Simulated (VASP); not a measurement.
HfN: single point with PBEsol

Crystal: HfN.

```
CELL_PARAMETERS angstrom
0.00000 2.26651 2.26651
2.26651 0.00000 2.26651
2.26651 2.26651 0.00000
ATOMIC_POSITIONS crystal
Hf 0.50000 0.50000 0.50000
N 0.00000 0.00000 0.00000
```

```yaml
Program: VASP 6.6.1
Task: single point
Functional: PBEsol
Potentials_or_basis: VASP PAW PBE potentials, release 64 (Hf_pv, N)
Cutoff: 600 eV
k_mesh: 14 × 14 × 14
Occupations: gaussian, width 0.05 eV
Spin: no spin polarisation
Dipole_correction: no
Further_INCAR_settings: ALGO = Normal; EDIFF = 1e-06; NBANDS = 14
```

```json
{
  "Pressure": "-7.9 GPa",
  "Band gap on the k mesh": "zero (an odd number of electrons rules out a gap without spin polarisation)"
}
```

Levels at points of the mesh, in eV from the Fermi level:
| k point | band 6 | band 7 | band 8 | band 9 | band 10 | band 11 |
| --- | --- | --- | --- | --- | --- | --- |
| (0.00, 0.00, 0.00) | -2.96 | -2.96 | -0.35 | -0.35 | -0.35 | 1.73 |
| (0.50, 0.00, 0.00) | -6.11 | -6.11 | 3.26 | 3.67 | 3.67 | 4.36 |
| (0.50, 0.50, 0.00) | -3.79 | -3.64 | -3.64 | 4.05 | 5.48 | 5.48 |

Run time: 50 s on 1 thread of Intel(R) Xeon(R) Processor (Emerald Rapids), on a shared host, peak memory 0.19 GiB.

Caveat: the cell stands under tension; the PAW data sets were made with another functional, which shifts forces and pressure a little; spin-orbit coupling is left out, which moves the levels of the heavy elements; an odd number of electrons without spin polarisation forces a metal; a magnetic or distorted state may lie lower.
